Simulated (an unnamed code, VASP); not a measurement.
Mg3BiSb: VASP beside the unnamed code

INCAR

```
SYSTEM = Mg3BiSb
PREC = Accurate
ENCUT = 520
EDIFF = 1E-6
ISMEAR = -1
SIGMA = 0.02
LREAL = .False.
LASPH = .True.
NELM = 60
ALGO = Normal
ISIF = 2
LWAVE = .False.
LCHARG = .False.
GGA = PE
NBANDS = 21
```

The input KPOINTS:

```
Automatic mesh
0
Gamma
  6 6 4
  0 0 0
```

POSCAR

```
Mg3BiSb
1.0
    4.6537471757      0.0000000000      0.0000000000
   -2.3268735879      4.0302632770      0.0000000000
    0.0000000000      0.0000000000      7.3495512907
Mg Sb Bi
3 1 1
Direct
    0.0000000000      0.0000000000      0.0056903619
    0.3333333333      0.6666666667      0.3652097294
    0.6666666667      0.3333333333      0.6252014709
    0.6666666667      0.3333333333      0.2248053947
    0.3333333333      0.6666666667      0.7790930431
```

Input for the unnamed code:

```yaml
crystal:
  lattice:
    - [4.6537471757, 0.0, 0.0]
    - [-2.3268735879, 4.030263277, 0.0]
    - [0.0, 0.0, 7.3495512907]
  atoms:
    - { symbol: Mg, position: [0.0, 0.0, 0.0056903619] }
    - { symbol: Mg, position: [0.3333333333, 0.6666666667, 0.3652097294] }
    - { symbol: Mg, position: [0.6666666667, 0.3333333333, 0.6252014709] }
    - { symbol: Sb, position: [0.6666666667, 0.3333333333, 0.2248053947] }
    - { symbol: Bi, position: [0.3333333333, 0.6666666667, 0.7790930431] }
kpoints:
  mp_grid: { grid: [6, 6, 4] }
hamiltonian:
  xc: pbe
scf:
  occupations: { method: fermi_dirac, width: 0.02 }
  n_extra_bands: 5
output:
  forces: true
  stress: true
  eigenvalues: true
```

Alike in both runs: task single point; functional PBE; k mesh 6 × 6 × 4; occupations fermi-dirac, width 0.02 eV; no spin polarisation.

|  | VASP | unnamed code |
| --- | --- | --- |
| version | VASP 6.6.1 | unnamed code |
| potentials or method | VASP PAW PBE potentials, release 64 (Mg, Sb, Bi_d) | plane waves, PAW |
| plane-wave cutoff (eV) | 520 | 420 |
| valence electrons in the cell | 26 | 60 |

```tsv
	VASP	unnamed code	unnamed code less VASP
pressure (GPa)	-0.1	0.0	+0.06
rms of the force components (eV/Å)	0.007	0.001	-0.0055
```

Atom by atom the forces differ by 0.006 eV/Å (rms over components). VASP's potentials hold 26 valence electrons a cell and the unnamed code's 60, so a difference there can come from the potentials and not from the codes.

Spin-orbit coupling is off throughout.

Cost of the runs:

|  | VASP | unnamed code |
| --- | --- | --- |
| wall time | not given | 5.3 s |
| run on | 1 core | 2 threads |
| processor | virtual AMD Turin | Arm Neoverse V1 |
| launch command | `mpirun -np 1 vasp_std > vasp.out` | `dft run input.yaml --threads 2 --pin off --max-ram 3686MiB --backend cpu --events-out ev --progress --plain --runs-dir out` |

Each run was timed once on a shared host, so it is rough. A run may also have computed things that aren't shown. The unnamed code was a development build.
